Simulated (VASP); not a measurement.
Runs of VASP 6.6.1 on Rh2O (antifluorite type). The structure is that of space group Fm-3m (No. 225), or close to it. The cells are those of the table. 

| cell | gap on the mesh (eV) | pressure (GPa) |
| --- | --- | --- |
| a = 3.751 Å, angles 60.0°, 3 atoms | none | (b) |
| a = 3.827 Å, angles 60.0°, 3 atoms | none | -3.4 |
| a = 3.776 Å, angles 60.0°, 3 atoms | none | 4.0 |
| a = 3.802 Å, angles 60.0°, 3 atoms | none | (a) |
| a = 3.852 Å, angles 60.0°, 3 atoms | none | -6.5 |

Alike in all rows: task single point; level PBE; potentials or basis VASP PAW PBE potentials, release 64 (Rh_pv, O); no spin polarisation; k mesh 18 × 18 × 18; cutoff (eV) 520; smearing fermi-dirac 0.0612256 eV.

Task: Estimate the missing entries.

Result: (a) 0.1; (b) 8.5.

Caveats: the cell stands under pressure (at least some runs); the cell stands under tension (at least some runs).

A k mesh can miss the band edges, and the runs leave out spin-orbit coupling on Rh.

A gap of «none» marks levels without a gap at the run's occupations.

Timing: 5 timed runs behind this (PBE single point; inputs of 3 atoms) took 2.1 to 3 min of wall time each (median 2.2 min), on one MPI rank of Intel Xeon 8481C. Launch command: `mpirun -np 1 vasp_std > vasp.out`. The hosts were shared with other jobs.
